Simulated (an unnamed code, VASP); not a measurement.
MgSe in VASP and in the unnamed code

INCAR

```
SYSTEM = MgSe
PREC = Accurate ; ENCUT = 600
EDIFF = 1E-6 ; ISMEAR = -1
SIGMA = 0.05 ; LREAL = .False.
LASPH = .True. ; NELM = 120
ALGO = Normal ; ISIF = 2
LWAVE = .False. ; LCHARG = .False.
GGA = PS ; NBANDS = 11
GGA_COMPAT = .False.
```

The input KPOINTS:

```
regular mesh
0
Gamma
  8 8 8
  0 0 0
```

POSCAR

```
MgSe
1.0
    0.0000000000      2.7255000000      2.7255000000
    2.7255000000      0.0000000000      2.7255000000
    2.7255000000      2.7255000000      0.0000000000
Se Mg
1 1
Direct
    0.5000000000      0.5000000000      0.5000000000
    0.0000000000      0.0000000000      0.0000000000
```

The input input.yaml:

```yaml
crystal:
  lattice:
    - [0.0, 2.7255, 2.7255]
    - [2.7255, 0.0, 2.7255]
    - [2.7255, 2.7255, 0.0]
  atoms:
    - { symbol: Se, position: [0.5, 0.5, 0.5] }
    - { symbol: Mg, position: [0.0, 0.0, 0.0] }
kpoints:
  mp_grid: { grid: [8, 8, 8] }
  band_path:
    path:
      - [0.0, 0.0, 0.0]
      - [0.5, 0.0, 0.5]
      - [0.5, 0.25, 0.75]
      - [0.375, 0.375, 0.75]
      - [0.0, 0.0, 0.0]
      - [0.5, 0.5, 0.5]
      - [0.625, 0.25, 0.625]
      - [0.5, 0.25, 0.75]
    npoints: 6
scf:
  occupations: { method: fermi_dirac, width: 0.05 }
hamiltonian:
  xc: pbesol
  pseudopotentials: { kind: all_electron, lapw: { basis_error: 0.001 } }
output:
  forces: true
  stress: true
  eigenvalues: true
```

Alike in both runs: functional PBEsol; k mesh 8 × 8 × 8; occupations fermi-dirac, width 0.05 eV; no spin polarisation.

|  | VASP | unnamed code |
| --- | --- | --- |
| version | VASP 6.6.1 | unnamed code |
| potentials or method | VASP PAW PBE potentials, release 64 (Se, Mg), cutoff 600 eV | all-electron LAPW, scalar-relativistic |
| task | single point | band structure |

The unnamed code gave:

| Quantity | Value |
| --- | --- |
| gap on the k mesh at the Fermi level (eV) | 1.77 |
| least direct gap on the mesh (eV) | 2.50 |
| pressure (GPa) | -0.1 |

Question: Estimate VASP's values.

Answer: gap on the k mesh at the Fermi level (eV): 1.76; least direct gap on the mesh (eV): 2.50; pressure (GPa): -0.1.

VASP's potentials were made for PBE, not for PBEsol. The unnamed code ran all-electron here, and VASP with PAW potentials.

Cost of the runs:

- unnamed code: 7.2 s of wall time on 1 thread of an Arm Neoverse V1, started by `dft run input.yaml --threads 1 --pin off --max-ram 3072MiB --backend cpu --events-out ev --progress --plain --runs-dir out`.

Each time is that of a single run on a shared host, so it is rough. A time includes anything else that the run computed. The unnamed code was a development build.
